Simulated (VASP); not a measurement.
# K in VASP: notebook, part 2 of 2

VASP 6.6.1. The steps go on from the part before.

### Step 3. Single point, PBE (uniaxial strain along a: -6.0 %, then relaxed in part)

Contents of INCAR:

```
SYSTEM = K
ALGO = Fast ; EDIFF = 1E-7
ENCUT = 520 ; GGA = PE
ISIF = 2 ; ISMEAR = 0
LASPH = .TRUE. ; LCHARG = .FALSE.
LREAL = .FALSE. ; LWAVE = .FALSE.
NBANDS = 50 ; NELM = 60
PREC = Accurate ; SIGMA = 0.1
```

Contents of KPOINTS:

```
k-points
0
G
  9 9 1
  0 0 0
```

Contents of POSCAR:

```
K
1.0
    4.4362681031      0.0000000000      0.0000000000
   -2.2181340516      4.1484571153      0.0000000000
    0.0000000000      0.0000000000     34.9602678020
K
9
Direct
    0.0000000000      0.0000000000      0.0000000000
    0.0106692221      0.0241285070      0.7778927224
    0.3226641112      0.6425381597      0.8887739443
    0.6666666667      0.3333333333      0.3333333333
    0.6773358888      0.3574618403      0.1112260557
   -0.0106692221     -0.0241285070      0.2221072776
    0.3333333333      0.6666666667      0.6666666667
    0.3440025554      0.6907951736      0.4445593890
    0.6559974446      0.3092048264      0.5554406110
```

Potentials or basis: VASP PAW PBE potentials, release 64 (K_sv).

Run with:

```
cat potpaw_PBE.64/K_sv/POTCAR > POTCAR
mpirun -np 1 vasp_std > vasp.out
```

OUTCAR:

```text
SYSTEM = K
   EDIFF = 1E-7
   ENCUT = 520
   GGA = PE
   ISIF = 2
   ISMEAR = 0
   LASPH = .TRUE.
   LREAL = .FALSE.
   NELM = 60
   PREC = Accurate

 ion  position               nearest neighbor table
   1  0.000  0.000  0.000-
   2  0.011  0.024  0.778-
   3  0.323  0.643  0.889-
   4  0.667  0.333  0.333-
   5  0.677  0.357  0.111-
   6  0.989  0.976  0.222-
   7  0.333  0.667  0.667-
   8  0.344  0.691  0.445-
   9  0.656  0.309  0.555-

  LATTYP: Found a base centered orthorhombic cell.
 ALAT       =     4.4362681031
 B/A-ratio  =     1.8702463507
 C/A-ratio  =     7.8805579351

  Lattice vectors:

 A1 = (   2.2181340516,  -4.1484571153,   0.0000000000)
 A2 = (   2.2181340515,   4.1484571153,   0.0000000000)
 A3 = (   0.0000000000,   0.0000000000,  34.9602678020)

Analysis of symmetry for initial positions (statically):
=====================================================================
 Subroutine PRICEL returns following result:

  LATTYP: Found a base centered monoclinic cell.
 ALAT       =     8.2969142310
 B/A-ratio  =     0.5346889191
 C/A-ratio  =     1.4435612245
 COS(beta)  =    -0.2309104228

  Lattice vectors:

 A1 = (   2.2181340516,  -4.1484571153,   0.0000000000)
 A2 = (  -2.2181340508,  -4.1484571157,  -0.0000000035)
 A3 = (  -0.0000000003,   2.7656380770, -11.6534225995)

   3 primitive cells build up your supercell.

 Routine SETGRP: Setting up the symmetry group for a
 base centered orthorhombic supercell.

 Subroutine GETGRP returns: Found  2 space group operations
 (whereof  2 operations were pure point group operations)
 out of a pool of  8 trial point group operations.

The static configuration has the point symmetry S_2 .

Analysis of symmetry for dynamics (positions and initial velocities):
=====================================================================
 Subroutine PRICEL returns following result:

  LATTYP: Found a base centered monoclinic cell.
 ALAT       =     8.2969142310
 B/A-ratio  =     0.5346889191
 C/A-ratio  =     1.4435612245
 COS(beta)  =    -0.2309104228

  Lattice vectors:

 A1 = (   2.2181340516,  -4.1484571153,   0.0000000000)
 A2 = (  -2.2181340508,  -4.1484571157,  -0.0000000035)
 A3 = (  -0.0000000003,   2.7656380770, -11.6534225995)

   3 primitive cells build up your supercell.

 Routine SETGRP: Setting up the symmetry group for a
 base centered orthorhombic supercell.

 Subroutine GETGRP returns: Found  2 space group operations
 (whereof  2 operations were pure point group operations)
 out of a pool of  8 trial point group operations.

The dynamic configuration has the point symmetry S_2 .

 Subroutine INISYM returns: Found  2 space group operations
 (whereof  2 operations are pure point group operations),
 and found     3 'primitive' translations

[... 50 lines left out ...]

 Following reciprocal coordinates:
            Coordinates               Weight
  0.000000  0.000000  0.000000      1.000000
  0.111111 -0.000000  0.000000      2.000000
  0.111111 -0.111111  0.000000      2.000000
  0.222222 -0.000000  0.000000      2.000000
  0.222222 -0.222222  0.000000      2.000000
  0.333333 -0.000000  0.000000      2.000000
[... 16 lines left out ...]
 -0.222222  0.111111  0.000000      2.000000
  0.000000  0.222222  0.000000      2.000000
 [... further k-points ...]
   k-points           NKPTS =     41   k-points in BZ     NKDIM =     41   number of bands    NBANDS=     50
   number of dos      NEDOS =    301   number of ions     NIONS =      9
   total plane-waves  NPLWV = 349920
   dimension x,y,z NGX =    36 NGY =   36 NGZ =  270
   dimension x,y,z NGXF=    72 NGYF=   72 NGZF=  540
   ions per type =               9
   NGX,Y,Z   is equivalent  to a cutoff of  13.49, 12.72, 12.84 a.u.
   NGXF,Y,Z  is equivalent  to a cutoff of  26.98, 25.44, 25.68 a.u.
 SYSTEM =  K
   PREC   = accura    normal or accurate (medium, high low for compatibility)
   ISTART =      0    job   : 0-new  1-cont  2-samecut
   ICHARG =      2    charge: 1-file 2-atom 10-const
   ISPIN  =      1    spin polarized calculation?
   LNONCOLLINEAR =      F non collinear calculations
   LSORBIT =      F    spin-orbit coupling
   LASPH  =      T    aspherical Exc in radial PAW
   ENCUT  =  520.0 eV  38.22 Ry    6.18 a.u.   8.25  8.75 65.00*2*pi/ulx,y,z
   NELM   =     60;   NELMIN=  2; NELMDL= -5     # of ELM steps
   EDIFF  = 0.1E-06   stopping-criterion for ELM
   LREAL  =      F    real-space projection
   EDIFFG = 0.1E-05   stopping-criterion for IOM
   NSW    =      0    number of steps for IOM
   IBRION =     -1    ionic relax: 0-MD 1-quasi-New 2-CG
   NFREE  =      0    steps in history (QN), initial steepest desc. (CG)
   ISIF   =      2    stress and relaxation
   ISYM   =      2    0-nonsym 1-usesym 2-fastsym
   POTIM  = 0.5000    time-step for ionic-motion
   TEBEG  =    0.0;   TEEND  =   0.0 temperature during run
   PSTRESS=    0.0 pullay stress
   NELECT =      81.0000    total number of electrons
   NUPDOWN=      -1.0000    fix difference up-down
   EMIN   =  10.00;   EMAX   =-10.00  energy-range for DOS
   EFERMI =   0.00;   METHOD = LEGACY
   ISMEAR =     0;   SIGMA  =   0.10  broadening in eV -4-tet -1-fermi 0-gaus
   EFERMI_NEDOS =   21; number of points for ismear=-14 and -15
   IALGO  =     68    algorithm
   IMIX   =      4    mixing-type and parameters
     AMIX     =   0.40;   BMIX     =  1.00
     AMIX_MAG =   1.60;   BMIX_MAG =  1.00
  volume/ion in A,a.u.               =      71.49       482.43
  Fermi-wavevector in a.u.,A,eV,Ry     =   0.820497  1.550514  9.159642  0.673215
  Thomas-Fermi vector in A             =   1.931489
   LORBIT       =      0    0 simple, 1 ext, 2 COOP (PROOUT), +10 PAW based schemes
   GGA     = PE    functional components
   LHFCALC =     F    Hartree Fock is set to
   AEXX    =    0.0000 exact exchange contribution
   IVDW    =     0    specifies the selected vdW correction
   LEPSILON=     F    determine dielectric tensor
   LRPA    =     F    only Hartree local field effects (RPA)
 non-spin polarized calculation
 RMM-DIIS sequential band-by-band and
 Gauss-broadening in eV      SIGMA  =   0.10
  energy-cutoff  :      520.00
  volume of cell :      643.40
 maximum number of plane-waves:     17367
 NGX is ok and might be reduce to    36
   NGX = 17   NGY = 17   NGZ =131

 number of electron      81.0000007 magnetization

 Free energy of the ion-electron system (eV)
  ---------------------------------------------------
  ext. energy  EPLUGINS =         0.00000000
  ---------------------------------------------------
  free energy    TOTEN  =        -9.40360037 eV

  energy without entropy =       -9.36597257  energy(sigma->0) =       -9.38478647

 E-fermi :  -0.0520     XC(G=0):  -5.7192

 val. band max:       -0.0523739920   @ k =  -0.4444   0.3333   0.0000
 cond. band min:      -0.0517778175   @ k =   0.2222   0.4444   0.0000
 fundamental gap:      0.0005961744
 Fermi energy:        -0.0520089085

 k-point     1 :       0.0000    0.0000    0.0000
  band No.  band energies     occupation
      1     -32.1713      2.00000
      2     -32.1709      2.00000
      3     -32.1709      2.00000
      4     -32.1696      2.00000
      5     -32.1696      2.00000
      6     -32.1687      2.00000
[... 1261 lines left out ...]
     49       2.0222      0.00000
     50       2.4774      0.00000

 [... further k-points ...]

------------------------ aborting loop because EDIFF is reached ----------------------------------------

  FORCE on cell =-STRESS in cart. coord.  units (eV):
  Direction    XX          YY          ZZ          XY          YZ          ZX
  --------------------------------------------------------------------------------------
  -------------------------------------------------------------------------------------
  Total        1.4719289     -0.0754894      0.1022499      0.0083405      0.1135803      0.0005201
  in kB        3.6653738     -0.1879825      0.2546210      0.0207693      0.2828358      0.0012952
  external PRESSURE =       1.2440041 kB  Pullay stress =       0.0000000 kB

 VOLUME and BASIS-vectors are now :
 -----------------------------------------------------------------------------
  energy-cutoff  :      520.00
  volume of cell :      643.40
      direct lattice vectors                 reciprocal lattice vectors
     4.436268103  0.000000000  0.000000000     0.225414690  0.120526737  0.000000000
    -2.218134052  4.148457115  0.000000000     0.000000000  0.241053474  0.000000000
     0.000000000  0.000000000 34.960267802     0.000000000  0.000000000  0.028603900

 POSITION                                       TOTAL-FORCE (eV/Angst)
 -----------------------------------------------------------------------------------
      0.00000      0.00000      0.00000         0.000000      0.000000      0.000000
     -0.00619      0.10010     27.19534         0.000457      0.007072     -0.002215
      0.00619      2.66554     31.07178        -0.000457     -0.007072      0.002215
      2.21813      1.38282     11.65342         0.000000     -0.000000     -0.000000
      2.21195      1.48292      3.88849         0.000457      0.007072     -0.002215
      2.22432      4.04836      7.76493        -0.000457     -0.007072      0.002215
     -0.00000      2.76564     23.30685         0.000000      0.000000      0.000000
     -0.00619      2.86573     15.54192         0.000457      0.007072     -0.002215
      2.22432      1.28272     19.41835        -0.000457     -0.007072      0.002215
 -----------------------------------------------------------------------------------
    total drift:                                0.000000      0.000000      0.000000

  FREE ENERGIE OF THE ION-ELECTRON SYSTEM (eV)
  ---------------------------------------------------
  free  energy   TOTEN  =        -9.4036003726 eV

  energy  without entropy=       -9.3659725739  energy(sigma->0) =       -9.38478647
```

Wall time 41 min (1 thread of Intel Xeon Platinum 8488C (Sapphire Rapids), shared host); peak memory 1.2 GiB.

Results:

| Property | Result |
| --- | --- |
| Free energy | -9.4036 eV |
| Pressure | 0.1 GPa |
| Largest force | 0.007 eV/Å |

Forces on the atoms (eV/Å):
```
K    0.000  0.000  0.000
K    0.000  0.007 -0.002
K    0.000 -0.007  0.002
K    0.000  0.000  0.000
K    0.000  0.007 -0.002
K    0.000 -0.007  0.002
K    0.000  0.000  0.000
K    0.000  0.007 -0.002
K    0.000 -0.007  0.002
```

Levels at points of the mesh, in eV from the Fermi level:
| k point | band 37 | band 38 | band 39 | band 40 | band 41 | band 42 | band 43 | band 44 | band 45 | band 46 |
| --- | --- | --- | --- | --- | --- | --- | --- | --- | --- | --- |
| (0.00, 0.00, 0.00) | -2.20 | -2.06 | -2.06 | -1.64 | -1.64 | -0.99 | -0.99 | -0.15 | -0.15 | 0.86 |

Caveat: the cell differs from its parent crystal (uniaxial strain along a: -6.0 %, then relaxed in part).
